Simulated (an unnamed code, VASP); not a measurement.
## In2PN: VASP beside the unnamed code

```
CELL_PARAMETERS angstrom
3.86217 0.00000 0.00000
0.00000 3.86217 0.00000
0.00000 0.00000 5.42709
ATOMIC_POSITIONS crystal
N 0.00000 0.00000 0.00000
In 0.00000 0.50000 0.79175
In 0.50000 0.00000 0.20825
P 0.50000 0.50000 0.50000
```

Alike in both runs: task single point; functional r2SCAN; dispersion D3(BJ); k mesh 4 × 4 × 4; occupations fermi-dirac, width 0.02 eV; no spin polarisation.

|  | VASP | unnamed code |
| --- | --- | --- |
| version | VASP 6.6.1 | unnamed code |
| potentials or method | VASP PAW PBE potentials, release 64 (N, In_d, P) | plane waves |
| plane-wave cutoff (eV) | 660 | 500 |
| valence electrons in the cell | 36 | 36 |

```csv
,VASP,unnamed code,unnamed code less VASP
pressure (GPa),-0.9,-1.0,-0.10
rms of the force components (eV/Å),0.007,0.015,+0.0073
```

VASP's potentials were made for PBE, not for r2SCAN. The unnamed code's warnings: dispersion damping borrowed.

The k mesh is coarse, so the values compare programs but aren't converged.

How long it took:

- unnamed code: 4.6 s of wall time on 4 threads of an Arm Neoverse N1, started by `dft run input.yaml --threads 4 --pin off --max-ram 3686MiB --backend cpu --events-out ev --progress --plain --runs-dir out`.

Each run was timed once on a shared host, so it is rough. A time includes anything else that the run computed. The unnamed code was a development build.
